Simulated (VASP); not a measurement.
Set up this calculation in VASP 6.6.1, as the native input.

```
Task                   : single point
Functional             : r2SCAN
Potentials or basis    : VASP PAW PBE potentials, release 64 (Zn, S)
Cutoff                 : 550 eV
k mesh                 : 5 × 5 × 3
Occupations            : methfessel-paxton, width 0.022 eV
Spin                   : no spin polarisation
Dipole correction      : no
Further INCAR settings : ALGO = Normal; EDIFF = 1e-06; NBANDS = 26
```

The system is ZnS.

```
Zn S
1.0
     3.87977    0.00000    0.00000
    -1.93988    3.35998    0.00000
     0.00000    0.00000    6.35416
Zn S
2 2
Direct
  0.33330 0.66670 0.00000
  0.66660 0.33330 0.50000
  0.33330 0.66670 0.37480
  0.66660 0.33330 0.87480
```

One way to write it, as run:

POSCAR

```
ZnS
1.0
    3.8797665800      0.0000000000      0.0000000000
   -1.9398832900      3.3599811800      0.0000000000
    0.0000000000      0.0000000000      6.3541618900
Zn S
2 2
Direct
    0.3333000000      0.6667000000      0.0000000000
    0.6666000000      0.3333000000      0.5000000000
    0.3333000000      0.6667000000      0.3748000000
    0.6666000000      0.3333000000      0.8748000000
```

INCAR.step1

```
SYSTEM = ZnS
PREC     = Accurate       ! precision mode
ENCUT    = 550            ! plane-wave cutoff, eV
ISMEAR   = 1              ! smearing method
SIGMA    = 0.022          ! smearing width, eV
LREAL    = .FALSE.        ! projectors in reciprocal space
LASPH    = .TRUE.         ! aspherical terms in the spheres
NELM     = 120            ! most SCF steps
NBANDS   = 26             ! bands
GGA      = PE             ! functional
ALGO     = Normal         ! electronic algorithm
EDIFF    = 1E-5           ! SCF threshold, eV
LWAVE    = .TRUE.         ! write WAVECAR
LCHARG   = .FALSE.        ! write CHGCAR
GGA_COMPAT= .FALSE.
```

INCAR.step2

```
SYSTEM = ZnS
PREC     = Accurate       ! precision mode
ENCUT    = 550            ! plane-wave cutoff, eV
EDIFF    = 1E-6           ! SCF threshold, eV
ISMEAR   = 1              ! smearing method
SIGMA    = 0.022          ! smearing width, eV
LREAL    = .FALSE.        ! projectors in reciprocal space
LASPH    = .TRUE.         ! aspherical terms in the spheres
NELM     = 120            ! most SCF steps
ALGO     = Normal         ! electronic algorithm
ISIF     = 2              ! what is computed and relaxed
LWAVE    = .FALSE.        ! write WAVECAR
LCHARG   = .FALSE.        ! write CHGCAR
METAGGA  = R2SCAN         ! meta-GGA
LMIXTAU  = .TRUE.       
NBANDS   = 26             ! bands
ISTART   = 1            
GGA_COMPAT= .FALSE.
```

KPOINTS

```
regular mesh
0
G
  5 5 3
  0 0 0
```

Potentials or basis: VASP PAW PBE potentials, release 64 (Zn, S).

Launch:

```bash
$ cat potpaw_PBE.64/Zn/POTCAR potpaw_PBE.64/S/POTCAR > POTCAR
$ cp INCAR.step1 INCAR
$ mpirun -np 1 vasp_std > vasp.out
$ cp INCAR.step2 INCAR
$ mpirun -np 1 vasp_std > vasp.out
```

Results of the run:

```
Pressure               : -3.8 GPa
Largest force          : 0.009 eV/Å
Band gap on the k mesh : 2.53 eV
```

Caveat: the cell stands under tension; the PAW data sets were made with another functional, which shifts forces and pressure a little.

It took 3 min on 1 thread of Intel Xeon 8481C (shared host), peak memory 0.22 GiB.
